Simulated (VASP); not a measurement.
# MgBe2SO2: relaxation of cell and atoms with PBE

Crystal: MgBe2SO2.

```
Mg Be S O
1.0
     2.72879    0.00000    0.00000
    -1.36439    2.36320    0.00000
     0.00000    0.00000   12.07849
Mg Be S O
1 2 1 2
Direct
  0.00000 0.00000 0.44446
  0.00000 0.00000 0.74099
  0.33333 0.66667 0.22903
  0.66667 0.33333 0.02830
  0.00000 0.00000 0.26124
  0.33333 0.66667 0.73598
```

The cell was generated, and may not be a known phase.

* Program: VASP 6.6.1
* Task: relaxation of cell and atoms
* Functional: PBE
* Potentials or basis: VASP PAW PBE potentials, release 64 (Mg, Be, S, O)
* Cutoff: 600 eV
* k mesh: 18 × 18 × 4
* Occupations: gaussian, width 0.1 eV
* Spin: no spin polarisation
* Dipole correction: no
* Further INCAR settings: ALGO = Normal; EDIFF = 1e-06; IBRION = 2; EDIFFG = -0.01; NSW = 100; ISIF = 3

| Quantity | Value |
| --- | --- |
| Relaxed volume | 13.01 Å³/atom |
| Relaxed cell | a = 2.733 Å, b = 2.733 Å, c = 12.068 Å, α = 90.00°, β = 90.00°, γ = 120.00° |
| Space group after relaxing (to 0.1 Å) | P3m1 (No. 156) |
| Energy gained by relaxing | 1.4 meV/atom |
| Ionic steps | 21 |
| Pressure after relaxing | 0.0 GPa |
| Largest force after relaxing | 0.010 eV/Å |
| Band gap on the k mesh | zero (bands 12 and 13 overlap by 2.99 eV) |

Forces in eV/Å, atoms in the order of the input:
```
Mg   0.000  0.000 -0.002
Be   0.000  0.000  0.006
Be   0.000  0.000 -0.003
S    0.000  0.000  0.010
O    0.000  0.000 -0.005
O    0.000  0.000 -0.005
```

Step by step:
```
step  energy change (eV)  largest force (eV/Å)  pressure (GPa)  volume (Å³)
   1              0.0000                0.1373            0.17        77.89
   2             -0.0022                0.0851           -0.30        78.04
   3             -0.0027                0.0850           -0.63        78.16
   4             -0.0042                0.0840           -0.43        77.88
   5             -0.0055                0.1092            0.06        77.24
   6             -0.0065                0.0667            0.11        77.09
   7             -0.0068                0.0337            0.18        76.93
   8             -0.0068                0.0314            0.17        76.95
   9             -0.0070                0.0203            0.00        77.10
  10             -0.0070                0.0265           -0.15        77.24
  11             -0.0070                0.0184           -0.10        77.19
  12             -0.0072                0.0333            0.02        77.18
  13             -0.0072                0.0368            0.05        77.18
  14             -0.0073                0.0332            0.05        77.23
  15             -0.0076                0.0222            0.06        77.40
  16             -0.0079                0.0349            0.06        77.73
  17             -0.0080                0.0236            0.02        77.83
  18             -0.0081                0.0186           -0.09        78.03
  19             -0.0081                0.0172           -0.02        78.04
  20             -0.0081                0.0179            0.00        78.05
  21             -0.0082                0.0099            0.02        78.05
```

Final structure:
```
Mg Be S O
1.0
     2.73275    0.00000    0.00000
    -1.36637    2.36663    0.00000
     0.00000    0.00000   12.06826
Mg Be S O
1 2 1 2
Direct
  0.00000 0.00000 0.43995
  0.00000 0.00000 0.74194
  0.33333 0.66667 0.22527
  0.66667 0.33333 0.03365
  0.00000 0.00000 0.26206
  0.33333 0.66667 0.73714
```

Levels at points of the mesh, in eV from the Fermi level:
```tsv
k point	band 9	band 10	band 11	band 12	band 13	band 14	band 15	band 16
(0.00, 0.00, 0.00)	-3.21	-2.83	-2.83	1.70	3.65	3.65	3.85	6.94
(0.50, 0.00, 0.00)	-4.20	-2.64	-1.21	0.20	1.19	2.12	4.22	5.62
(0.00, 0.00, 0.50)	-2.86	-2.83	-2.83	1.36	3.65	3.65	4.69	5.59
(0.50, 0.00, 0.50)	-4.20	-2.64	-1.20	0.20	1.19	2.11	4.10	5.73
```

It took 19 min on 1 thread of Intel(R) Xeon(R) Platinum 8559C (Emerald Rapids), with other jobs on the host, peak memory 0.44 GiB.
